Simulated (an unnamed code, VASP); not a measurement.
**Two plane-wave programs on HSe12**

The input INCAR:

```
PREC = Accurate
ENCUT = 600
EDIFF = 1E-6
ISMEAR = 0
SIGMA = 0.1
LREAL = False
LASPH = True
NELM = 80
ALGO = Normal
ISIF = 3
LWAVE = False
LCHARG = False
GGA = PE
IVDW = 12
IBRION = 2
NSW = 90
EDIFFG = -0.0325
```

The input KPOINTS:

```
Automatic mesh
0
Gamma
  3 3 4
```

File POSCAR:

```
HSe12
1.0
    8.1324821752      0.0000000000      0.0000000000
   -4.0662410876      7.0429361596      0.0000000000
    0.0000000000      0.0000000000      5.1274762940
Se H
12 1
Direct
    0.1237834607      0.0000000000      0.3333333333
    0.1237834607      0.5000000000      0.3333333333
    0.6237834607      0.0000000000      0.3333333333
    0.6237834607      0.5000000000      0.3333333333
    0.5000000000      0.1237834607      0.6666666667
    0.5000000000      0.6237834607      0.6666666667
    0.0000000000      0.1237834607      0.6666666667
    0.0000000000      0.6237834607      0.6666666667
    0.3762165393      0.3762165393      0.0000000000
    0.3762165393      0.8762165393      0.0000000000
    0.8762165393      0.3762165393      0.0000000000
    0.8762165393      0.8762165393      0.0000000000
    0.5000000000      0.1944444444      0.1666666667
```

Input for the unnamed code:

```yaml
crystal:
  lattice:
    - [8.1324821752, 0.0, 0.0]
    - [-4.0662410876, 7.0429361596, 0.0]
    - [0.0, 0.0, 5.127476294]
  atoms:
    - { symbol: Se, position: [0.1237834607, 0.0, 0.3333333333] }
    - { symbol: Se, position: [0.1237834607, 0.5, 0.3333333333] }
    - { symbol: Se, position: [0.6237834607, 0.0, 0.3333333333] }
    - { symbol: Se, position: [0.6237834607, 0.5, 0.3333333333] }
    - { symbol: Se, position: [0.5, 0.1237834607, 0.6666666667] }
    - { symbol: Se, position: [0.5, 0.6237834607, 0.6666666667] }
    - { symbol: Se, position: [0.0, 0.1237834607, 0.6666666667] }
    - { symbol: Se, position: [0.0, 0.6237834607, 0.6666666667] }
    - { symbol: Se, position: [0.3762165393, 0.3762165393, 0.0] }
    - { symbol: Se, position: [0.3762165393, 0.8762165393, 0.0] }
    - { symbol: Se, position: [0.8762165393, 0.3762165393, 0.0] }
    - { symbol: Se, position: [0.8762165393, 0.8762165393, 0.0] }
    - { symbol: H, position: [0.5, 0.1944444444, 0.1666666667] }
basis:
  ecutwfc: 420
kpoints:
  mp_grid: { grid: [3, 3, 4] }
hamiltonian:
  xc: pbe
  dispersion: d3bj
scf:
  occupations: { method: gaussian, width: 0.1 }
output:
  forces: true
  stress: true
  eigenvalues: true
relax:
  adjacent_minimum: "off"
  f_tol: 0.0325
  max_steps: 70
  cell: { stress_tol: 0.24 }
```

Alike in both runs: task relaxation of cell and atoms; functional PBE; dispersion D3(BJ); k mesh 3 × 3 × 4; occupations gaussian, width 0.1 eV; no spin polarisation.

```csv
,VASP,unnamed code
version,VASP 6.6.1,unnamed code
potentials or method,"VASP PAW PBE potentials, release 64 (Se, H)","scalar-relativistic, plane waves, PAW"
plane-wave cutoff (eV),600,420
valence electrons in the cell,73,193
```

```tsv
	VASP	unnamed code	unnamed code less VASP
gap on the k mesh at the Fermi level, each at its own relaxed structure (eV)	none	none	-
relaxed volume (Å³/atom)	22.99	22.97	-0.012
relaxed length of the cell vector where the two differ most in proportion (Å)	5.191	5.180	-0.0107
```

A gap of «none» marks a metal or a gap that the smearing closes. VASP's potentials hold 73 valence electrons a cell and the unnamed code's 193, so a difference there can come from the potentials and not from the codes.

Run times:

- unnamed code: 12 min of wall time on 2 threads of an Arm Neoverse N1, started by `dft run input.yaml --threads 2 --pin off --max-ram 5120MiB --backend cpu --events-out ev --progress --plain --runs-dir out`.

Each run was timed once on a shared host, so it is rough. The unnamed code's time covers its whole relaxation, of 12 steps. The unnamed code was a development build.
